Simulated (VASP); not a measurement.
# Be5Ir in VASP: further runs

The runs below take Be5Ir through single point, relaxation of cell and atoms, with PBE.

All numbers are computed with VASP 6.6.1; they aren't measurements. Logs are shortened: lines on timing, memory, paths and dates and some standing lists are left out, and cuts for length are marked.

### 1 The cell of the first run

The typed cell holds 12 atoms: a = 3.528 Å, b = 4.189 Å, c = 7.303 Å, α = 89.97°, β = 90.00°, γ = 89.99°.

### 2 Single point, PBE

The input, INCAR:

```
ALGO     = Fast           # electronic algorithm
EDIFF    = 1E-6           # SCF threshold, eV
ENCUT    = 520            # plane-wave cutoff, eV
GGA      = PE             # functional
ISIF     = 2              # what is computed and relaxed
ISMEAR   = 0              # smearing method
LASPH    = True           # aspherical terms in the spheres
LCHARG   = False          # write CHGCAR
LREAL    = False          # projectors in reciprocal space
LWAVE    = False          # write WAVECAR
NBANDS   = 31             # bands
NELM     = 100            # most SCF steps
PREC     = Accurate       # precision mode
SIGMA    = 0.2            # smearing width, eV
```

The input, KPOINTS:

```
k-points
0
Gamma
  6 6 4
```

The input, POSCAR:

```
Be5Ir
1.0
   -0.0006407435     -0.0002685407      3.5276256633
    4.1885575675      0.0008874260      0.0011395406
    0.0016631144      7.3030345413      0.0010537801
Be Ir
10 2
Direct
    0.0000030506     -0.0013546329      0.3325513020
   -0.0000013336      0.4997461596      0.8319862681
    0.0000070788      0.4984914797      0.1673525094
   -0.0000075156     -0.0007256238      0.6679133717
    0.4999866729      0.8971357783      0.5005598186
    0.5000146886      0.3973784397     -0.0004588749
    0.5000034363      0.3011574513      0.3011156260
    0.5000072152      0.8047218114      0.8030994196
    0.5000059687      0.8012240765      0.1989325828
    0.4999776775      0.3046406363      0.6970418740
   -0.0000393497      0.4986854009      0.4994289474
    0.0000424101     -0.0011009769      0.0004771556
```

Potentials or basis: VASP PAW PBE potentials, release 64 (Be, Ir).

Started as:

```
cat potpaw_PBE.64/Be/POTCAR potpaw_PBE.64/Ir/POTCAR > POTCAR
mpirun -np 1 vasp_std > vasp.out
```

OUTCAR:

```text
EDIFF = 1E-6
   ENCUT = 520
   GGA = PE
   ISIF = 2
   ISMEAR = 0
   LASPH = True
   LREAL = False
   NELM = 100
   PREC = Accurate

 ion  position               nearest neighbor table
   1  0.000  0.999  0.333-   9 2.18   9 2.18   7 2.18   7 2.18   5 2.19   5 2.19  11 2.42  11 2.42
                            12 2.43
   2  1.000  0.500  0.832-  10 2.18  10 2.18   8 2.19   8 2.19   6 2.19   6 2.19  12 2.43  11 2.43
                            12 2.43
   3  0.000  0.498  0.167-   7 2.18   7 2.18   9 2.18   9 2.18   6 2.19   6 2.19  12 2.42  12 2.42
                            11 2.43
   4  1.000  0.999  0.668-   8 2.18   8 2.18   5 2.19   5 2.19  10 2.19  10 2.19  11 2.43  12 2.43
                            11 2.43
   5  0.500  0.897  0.501-   4 2.19   4 2.19   1 2.19   1 2.19  10 2.23   7 2.23   9 2.24   8 2.24
                            11 2.43  11 2.43
   6  0.500  0.397  1.000-   2 2.19   2 2.19   3 2.19   3 2.19   8 2.23   9 2.23   7 2.24  10 2.24
                            12 2.43  12 2.43
   7  0.500  0.301  0.301-   3 2.18   3 2.18   1 2.18   1 2.18   9 2.22   9 2.22   5 2.23   6 2.24
                            11 2.43  11 2.43
   8  0.500  0.805  0.803-   4 2.18   4 2.18   2 2.19   2 2.19   6 2.23  10 2.23  10 2.23   5 2.24
                            12 2.42  12 2.42
   9  0.500  0.801  0.199-   1 2.18   1 2.18   3 2.18   3 2.18   7 2.22   7 2.22   6 2.23   5 2.24
                            12 2.43  12 2.43
  10  0.500  0.305  0.697-   2 2.18   2 2.18   4 2.19   4 2.19   5 2.23   8 2.23   8 2.23   6 2.24
                            11 2.42  11 2.42
  11  1.000  0.499  0.499-  10 2.42  10 2.42   1 2.42   1 2.42   3 2.43   4 2.43   7 2.43   7 2.43
                             5 2.43   5 2.43   2 2.43   4 2.43
  12  0.000  0.999  0.000-   8 2.42   8 2.42   3 2.42   3 2.42   1 2.43   2 2.43   9 2.43   9 2.43
                             6 2.43   6 2.43   4 2.43   2 2.43

  LATTYP: Found a triclinic cell.
 ALAT       =     4.1885578165
 B/A-ratio  =     1.7435678643
 C/A-ratio  =     0.8422053333
 COS(alpha) =     0.0000681270
 COS(beta)  =     0.0000904083
 COS(gamma) =     0.0004396376

  Lattice vectors:

 A1 = (   4.1885575675,   0.0008874260,   0.0011395406)
 A2 = (   0.0016631144,   7.3030345413,   0.0010537801)
 A3 = (  -0.0006407435,  -0.0002685407,   3.5276256633)

Analysis of symmetry for initial positions (statically):
=====================================================================
 Subroutine PRICEL returns:
 Original cell was already a primitive cell.

 Routine SETGRP: Setting up the symmetry group for a
 triclinic supercell.

 Subroutine GETGRP returns: Found  1 space group operations
 (whereof  1 operations were pure point group operations)
 out of a pool of  2 trial point group operations.

The static configuration has the point symmetry C_1 .

Analysis of symmetry for dynamics (positions and initial velocities):
=====================================================================
 Subroutine PRICEL returns:
 Original cell was already a primitive cell.

 Routine SETGRP: Setting up the symmetry group for a
 triclinic supercell.

 Subroutine GETGRP returns: Found  1 space group operations
 (whereof  1 operations were pure point group operations)
 out of a pool of  2 trial point group operations.

The dynamic configuration has the point symmetry C_1 .

 Subroutine INISYM returns: Found  1 space group operations
 (whereof  1 operations are pure point group operations),
 and found     1 'primitive' translations

----------------------------------------------------------------------------------------

                                     Primitive cell

  volume of cell :     107.9072

  direct lattice vectors                    reciprocal lattice vectors
    -0.000640743 -0.000268541  3.527625663    -0.000077114 -0.000040886  0.283476773
     4.188557568  0.000887426  0.001139541     0.238745674 -0.000054376  0.000043361
     0.001663114  7.303034541  0.001053780    -0.000029014  0.136929386  0.000010418

  length of vectors
     3.527625732  4.188557817  7.303034807     0.283476787  0.238745684  0.136929390

  position of ions in fractional coordinates (direct lattice)
     0.000003051  0.998645367  0.332551302
     0.999998666  0.499746160  0.831986268
     0.000007079  0.498491480  0.167352509
     0.999992484  0.999274376  0.667913372
     0.499986673  0.897135778  0.500559819
[... 26 lines left out ...]

Automatic generation of k-mesh.
 Grid dimensions read from file:
 generate k-points for:    6    6    4

 Generating k-lattice:

  Cartesian coordinates                     Fractional coordinates (reciprocal lattice)
    -0.000012852 -0.000006814  0.047246129     0.166666667  0.000000000  0.000000000
     0.039790946 -0.000009063  0.000007227    -0.000000000  0.166666667  0.000000000
    -0.000007253  0.034232347  0.000002605    -0.000000000 -0.000000000  0.250000000

  Length of vectors
     0.047246131  0.039790947  0.034232347

  Shift w.r.t. Gamma in fractional coordinates (k-lattice)
     0.000000000  0.000000000  0.000000000

 Subroutine IBZKPT returns following result:
 ===========================================

 Found     76 irreducible k-points:

 Following reciprocal coordinates:
            Coordinates               Weight
  0.000000  0.000000  0.000000      1.000000
  0.166667  0.000000 -0.000000      2.000000
  0.333333  0.000000 -0.000000      2.000000
  0.500000  0.000000 -0.000000      1.000000
 -0.000000  0.166667  0.000000      2.000000
  0.166667  0.166667 -0.000000      2.000000
[... 16 lines left out ...]
  0.333333  0.000000  0.250000      2.000000
  0.500000  0.000000  0.250000      2.000000
 [... further k-points ...]
   k-points           NKPTS =     76   k-points in BZ     NKDIM =     76   number of bands    NBANDS=     31
   number of dos      NEDOS =    301   number of ions     NIONS =     12
   total plane-waves  NPLWV =  48384
   dimension x,y,z NGX =    28 NGY =   32 NGZ =   54
   dimension x,y,z NGXF=    56 NGYF=   64 NGZF=  108
   ions per type =              10   2
   NGX,Y,Z   is equivalent  to a cutoff of  13.20, 12.70, 12.29 a.u.
   NGXF,Y,Z  is equivalent  to a cutoff of  26.39, 25.40, 24.59 a.u.
 SYSTEM =  unknown system
   PREC   = accura    normal or accurate (medium, high low for compatibility)
   ISTART =      0    job   : 0-new  1-cont  2-samecut
   ICHARG =      2    charge: 1-file 2-atom 10-const
   ISPIN  =      1    spin polarized calculation?
   LNONCOLLINEAR =      F non collinear calculations
   LSORBIT =      F    spin-orbit coupling
   LASPH  =      T    aspherical Exc in radial PAW
   ENCUT  =  520.0 eV  38.22 Ry    6.18 a.u.   6.56  7.79 13.58*2*pi/ulx,y,z
   NELM   =    100;   NELMIN=  2; NELMDL= -5     # of ELM steps
   EDIFF  = 0.1E-05   stopping-criterion for ELM
   LREAL  =      F    real-space projection
   EDIFFG = 0.1E-04   stopping-criterion for IOM
   NSW    =      0    number of steps for IOM
   IBRION =     -1    ionic relax: 0-MD 1-quasi-New 2-CG
   NFREE  =      0    steps in history (QN), initial steepest desc. (CG)
   ISIF   =      2    stress and relaxation
   ISYM   =      2    0-nonsym 1-usesym 2-fastsym
   POTIM  = 0.5000    time-step for ionic-motion
   TEBEG  =    0.0;   TEEND  =   0.0 temperature during run
   PSTRESS=    0.0 pullay stress
   NELECT =      38.0000    total number of electrons
   NUPDOWN=      -1.0000    fix difference up-down
   EMIN   =  10.00;   EMAX   =-10.00  energy-range for DOS
   EFERMI =   0.00;   METHOD = LEGACY
   ISMEAR =     0;   SIGMA  =   0.20  broadening in eV -4-tet -1-fermi 0-gaus
   EFERMI_NEDOS =   21; number of points for ismear=-14 and -15
   IALGO  =     68    algorithm
   IMIX   =      4    mixing-type and parameters
     AMIX     =   0.40;   BMIX     =  1.00
     AMIX_MAG =   1.60;   BMIX_MAG =  1.00
  volume/ion in A,a.u.               =       8.99        60.68
  Fermi-wavevector in a.u.,A,eV,Ry     =   1.156075  2.184664 18.184307  1.336509
  Thomas-Fermi vector in A             =   2.292698
   LORBIT       =      0    0 simple, 1 ext, 2 COOP (PROOUT), +10 PAW based schemes
   GGA     = PE    functional components
   LHFCALC =     F    Hartree Fock is set to
   AEXX    =    0.0000 exact exchange contribution
   IVDW    =     0    specifies the selected vdW correction
   LEPSILON=     F    determine dielectric tensor
   LRPA    =     F    only Hartree local field effects (RPA)
 non-spin polarized calculation
 RMM-DIIS sequential band-by-band and
 Gauss-broadening in eV      SIGMA  =   0.20
  energy-cutoff  :      520.00
  volume of cell :      107.91
 maximum number of plane-waves:      2922
 NGX is ok and might be reduce to    28
   NGX = 13   NGY = 15   NGZ = 27

 number of electron      38.0000001 magnetization

 Free energy of the ion-electron system (eV)
  ---------------------------------------------------
  ext. energy  EPLUGINS =         0.00000000
  ---------------------------------------------------
  free energy    TOTEN  =       -58.77433418 eV

  energy without entropy =      -58.72054261  energy(sigma->0) =      -58.74743839

 E-fermi :   7.1576     XC(G=0): -11.4546

 val. band max:        7.1258721682   @ k =  -0.1667   0.0000   0.2500
 cond. band min:       7.1608483737   @ k =  -0.0000  -0.3333   0.2500
 fundamental gap:      0.0349762055
 Fermi energy:         7.1575688749

 k-point     1 :       0.0000    0.0000    0.0000
  band No.  band energies     occupation
      1      -3.4061      2.00000
      2      -1.2999      2.00000
      3      -0.7637      2.00000
      4       1.8942      2.00000
      5       2.1523      2.00000
      6       2.1617      2.00000
[... 805 lines left out ...]
     30      13.6486      0.00000
     31      15.0948      0.00000

 [... further k-points ...]
[... 5 lines left out ...]
  --------------------------------------------------------------------------------------
  -------------------------------------------------------------------------------------
  Total        0.0535007      0.0220978      0.1673800     -0.0160707     -0.0058389     -0.0081359
  in kB        0.7943650      0.3281020      2.4852138     -0.2386129     -0.0866940     -0.1208000
  external PRESSURE =       1.2025603 kB  Pullay stress =       0.0000000 kB

 VOLUME and BASIS-vectors are now :
 -----------------------------------------------------------------------------
  energy-cutoff  :      520.00
  volume of cell :      107.91
      direct lattice vectors                 reciprocal lattice vectors
    -0.000640743 -0.000268541  3.527625663    -0.000077114 -0.000040886  0.283476773
     4.188557568  0.000887426  0.001139541     0.238745674 -0.000054376  0.000043361
     0.001663114  7.303034541  0.001053780    -0.000029014  0.136929386  0.000010418

 POSITION                                       TOTAL-FORCE (eV/Angst)
 -----------------------------------------------------------------------------------
      4.18344      2.42952      0.00150        -0.001558      0.004856     -0.000190
      2.09396      6.07620      3.52907        -0.003695      0.004741      0.000045
      2.08824      1.22262      0.00077         0.004529     -0.001238      0.000022
      4.18599      4.87841      3.52944         0.006063     -0.001621     -0.000040
      3.75822      3.65627      1.76532         0.000258     -0.003370     -0.000034
      1.66578      7.29990      1.76537        -0.002175     -0.002870     -0.000377
      1.26160      2.19919      1.76449         0.002132      0.002559     -0.000260
      3.37164      5.86564      1.76560         0.000575      0.001877      0.000443
      3.35598      1.45339      1.76496        -0.001401     -0.003563      0.000429
      1.27684      5.09066      1.76482        -0.001017     -0.003092      0.000119
      2.08896      3.64752      3.52858         0.000613      0.001169      0.001022
      4.18395      0.00437      0.00129        -0.004324      0.000552     -0.001179
 -----------------------------------------------------------------------------------
    total drift:                                0.000049     -0.000006     -0.000024

  FREE ENERGIE OF THE ION-ELECTRON SYSTEM (eV)
  ---------------------------------------------------
  free  energy   TOTEN  =       -58.7743341752 eV

  energy  without entropy=      -58.7205426134  energy(sigma->0) =      -58.74743839
```

Run time: 4.3 min. Hardware: 1 thread of Oxide Virtual Turin-like, shared host; peak memory 0.31 GiB.

Results:

| Property | Result |
| --- | --- |
| Free energy | -58.7743 eV |
| Pressure | 0.1 GPa |
| Largest force | 0.006 eV/Å |
| Band gap on the k mesh | zero (band 19 reaches 9.26 eV, above the bottom of band 20 at 6.19 eV) |

Forces in eV/Å, atoms in the order of the input:
```
Be  -0.002  0.005  0.000
Be  -0.004  0.005  0.000
Be   0.005 -0.001  0.000
Be   0.006 -0.002  0.000
Be   0.000 -0.003  0.000
Be  -0.002 -0.003  0.000
Be   0.002  0.003  0.000
Be   0.001  0.002  0.000
Be  -0.001 -0.004  0.000
Be  -0.001 -0.003  0.000
Ir   0.001  0.001  0.001
Ir  -0.004  0.001 -0.001
```

Stress tensor (GPa, compression positive):
```
 0.08 -0.02 -0.01
-0.02  0.03 -0.01
-0.01 -0.01  0.25
```

Caveat: spin-orbit coupling is left out, which moves the levels of the heavy elements.

[end of part 1 of 2]
